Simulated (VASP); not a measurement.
Here is a VASP 6.6.1 calculation.

File INCAR:

```
SYSTEM = NaHfSc4Nb3
  PREC = Accurate
  ENCUT = 600
  EDIFF = 1E-6
  ISMEAR = 0
  SIGMA = 0.1
  LREAL = .FALSE.
  LASPH = .TRUE.
  NELM = 60
  ALGO = Fast
  ISIF = 3
  LWAVE = .FALSE.
  LCHARG = .FALSE.
  GGA = PE
  IBRION = 2
  NSW = 90
  EDIFFG = -0.04
```

KPOINTS

```
Automatic mesh
0
G
  4 4 4
  0 0 0
```

File POSCAR:

```
NaHfSc4Nb3
1.0
    5.7410022600      0.0000000000      0.0000000000
    0.0000000000      5.7410022600      0.0000000000
    0.0000000000      0.0000000000      5.7410022600
Na Hf Sc Nb
1 1 4 3
Direct
    0.5000000000      0.5000000000      0.5000000000
    0.0000000000      0.0000000000      0.0000000000
    0.2396750000      0.2396750000      0.2396750000
    0.7603250000      0.7603250000      0.2396750000
    0.2396750000      0.7603250000      0.7603250000
    0.7603250000      0.2396750000      0.7603250000
    0.0000000000      0.5000000000      0.0000000000
    0.0000000000      0.0000000000      0.5000000000
    0.5000000000      0.0000000000      0.0000000000
```

Potentials or basis: VASP PAW PBE potentials, release 64 (Na_pv, Hf_pv, Sc_sv, Nb_sv).

Command:

```console
$ cat potpaw_PBE.64/Na_pv/POTCAR potpaw_PBE.64/Hf_pv/POTCAR potpaw_PBE.64/Sc_sv/POTCAR potpaw_PBE.64/Nb_sv/POTCAR > POTCAR
$ mpirun -np 1 vasp_std > vasp.out
```

(1) Estimate the band gap on the k mesh.

(2) Predict the space group after relaxing (to 0.1 Å).

(3) Estimate the relaxed cell.

Answers

(1) zero (bands 50 and 51 overlap by 0.08 eV).

(2) P-43m (No. 215).

(3) a = 6.298 Å, b = 6.298 Å, c = 6.298 Å, α = 90.00°, β = 90.00°, γ = 90.00°.

Caveat: spin-orbit coupling is left out, which moves the levels of the heavy elements.

The PBE cell relaxation behind this (9 atoms in its input) took 84 min of wall time on one MPI rank of AMD EPYC 9755. The host was shared with other jobs, which can slow a run.
